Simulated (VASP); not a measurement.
Input of a VASP 6.6.1 run:

Contents of INCAR:

```
SYSTEM = ScAl3N4
PREC     = Accurate       ! precision mode
ENCUT    = 600            ! plane-wave cutoff, eV
EDIFF    = 1E-6           ! SCF threshold, eV
ISMEAR   = 0              ! smearing method
SIGMA    = 0.15           ! smearing width, eV
LREAL    = .FALSE.        ! projectors in reciprocal space
LASPH    = .TRUE.         ! aspherical terms in the spheres
NELM     = 120            ! most SCF steps
ALGO     = Normal         ! electronic algorithm
ISIF     = 2              ! what is computed and relaxed
LWAVE    = .FALSE.        ! write WAVECAR
LCHARG   = .FALSE.        ! write CHGCAR
GGA      = PE             ! functional
NBANDS   = 30             ! bands
GGA_COMPAT= .FALSE.
```

Contents of KPOINTS:

```
regular mesh
0
G
  3 3 3
  0 0 0
```

POSCAR

```
ScAl3N4
1.0
   -3.1809878008      3.1809878008      2.6907410559
    3.1809878008     -3.1809878008      2.6907410559
    3.1809878008      3.1809878008     -2.6907410559
Sc Al N
1 3 4
Direct
    0.5000000000      0.5000000000      0.0000000000
    0.7500000000      0.2500000000      0.5000000000
    0.2500000000      0.7500000000      0.5000000000
    0.0000000000      0.0000000000      0.0000000000
    0.0000000000      0.2931576469      0.2931576469
    0.0000000000      0.7068423531      0.7068423531
    0.2931576469      0.0000000000      0.2931576469
    0.7068423531      0.0000000000      0.7068423531
```

Potentials or basis: VASP PAW PBE potentials, release 64 (Sc_sv, Al, N).

Run with:

```bash
$ cat potpaw_PBE.64/Sc_sv/POTCAR potpaw_PBE.64/Al/POTCAR potpaw_PBE.64/N/POTCAR > POTCAR
$ mpirun -np 1 vasp_std > vasp.out
```

(1) What does it give for the band gap on the k mesh?

(2) Predict the largest force.

(3) Predict the pressure.

Answers

(1) zero (bands 20 and 21 overlap by 0.05 eV).

(2) 0.053 eV/Å.

(3) -0.3 GPa.

Caveat: the k points lie up to 0.51 Å⁻¹ apart; semilocal functionals underestimate gaps, and a narrow one can read as zero.

Time and hardware: the PBE single point behind this (8 atoms in its input) took 53 s of wall time on one MPI rank of Intel Xeon 8481C. The host was shared with other jobs.
